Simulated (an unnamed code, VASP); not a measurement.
# InAs: VASP beside the unnamed code

```xyz
4
Lattice="4.3354 0.0000 0.0000 -2.1677 3.7545 0.0000 0.0000 0.0000 18.8391" Properties=species:S:1:pos:R:3 pbc="T T T"
In    0.0000    2.5030    5.1695
In    2.1677    1.2515    9.5491
As    2.1677    1.2515    4.5000
As    4.3354    0.0000    8.8795
```

Alike in both runs: task single point; functional PBE; dispersion D3(BJ); k mesh 6 × 6 × 1; occupations gaussian, width 0.05 eV; no spin polarisation.

|  | VASP | unnamed code |
| --- | --- | --- |
| version | VASP 6.6.1 | unnamed code |
| potentials or method | VASP PAW PBE potentials, release 64 (In_d, As), cutoff 400 eV | scalar-relativistic, plane waves, PAW |
| valence electrons in the cell | 36 | 56 |

|  | VASP | unnamed code | unnamed code less VASP |
| --- | --- | --- | --- |
| gap on the k mesh at the Fermi level (eV) | 0.21 | 0.22 | +0.004 |
| least direct gap on the mesh (eV) | 0.21 | 0.22 | +0.004 |
| rms of the force components (eV/Å) | 0.055 | 0.054 | -0.0008 |

VASP's potentials hold 36 valence electrons a cell and the unnamed code's 56, so a difference there can come from the potentials and not from the codes.

Cost of the runs:

- unnamed code: 8.7 s of wall time on 1 thread of an Intel Xeon Platinum 8488C (Sapphire Rapids), started by `dft run input.yaml --threads 1 --pin off --max-ram 3072MiB --backend cpu --events-out ev --progress --plain --runs-dir out`.

Each time is that of a single run on a host shared with other jobs, which can slow it. A time includes anything else that the run computed. The unnamed code was a development build.
